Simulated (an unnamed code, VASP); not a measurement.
One calculation of ZrRh3, two programs

```
Zr Rh
1.0
     3.87871    0.00000    0.00000
     0.00000    3.87871    0.00000
     0.00000    0.00000    3.87871
Zr Rh
1 3
Direct
  0.00000 0.00000 0.00000
  0.00000 0.50000 0.50000
  0.50000 0.00000 0.50000
  0.50000 0.50000 0.00000
```

Alike in both runs: functional LDA; k mesh 12 × 12 × 12; occupations fermi-dirac, width 0.15 eV; no spin polarisation.

The unnamed code relaxed the structure, and its values are those at the end. VASP's run is a single point on that final structure, the one shown.

|  | VASP | unnamed code |
| --- | --- | --- |
| version | VASP 6.6.1 | unnamed code |
| potentials or method | VASP PAW LDA potentials, release 64 (Zr_sv, Rh_pv) | scalar-relativistic, plane waves, PAW |
| plane-wave cutoff (eV) | 520 | 420 |
| valence electrons in the cell | 57 | 63 |

VASP gave:

```
gap on the k mesh at the Fermi level (eV) : none
pressure (GPa)                            : 0.7
```

Q: What did the unnamed code give for the same quantities?

A: gap on the k mesh at the Fermi level (eV): none; pressure (GPa): 0.0.

LDA's correlation is that of Perdew and Zunger in VASP and of Perdew and Wang (1992) in the unnamed code. A gap of «none» marks a metal or a gap that the smearing closes. VASP's potentials hold 57 valence electrons a cell and the unnamed code's 63, so a difference there can come from the potentials and not from the codes.

Run times:

|  | unnamed code | VASP |
| --- | --- | --- |
| wall time | 29 s | not given |
| run on | 1 thread | 1 core |
| processor | Intel Xeon Platinum 8488C (Sapphire Rapids) | Intel Xeon 6975P-C (Granite Rapids) |
| launch command | `dft run input.yaml --threads 1 --pin off --max-ram 3072MiB --backend cpu --events-out ev --progress --plain --runs-dir out` | `mpirun -np 1 vasp_std > vasp.out` |

Each run was timed once on a host shared with other jobs, which can slow it. The unnamed code's time covers its whole relaxation, of 4 steps. The unnamed code was a development build.
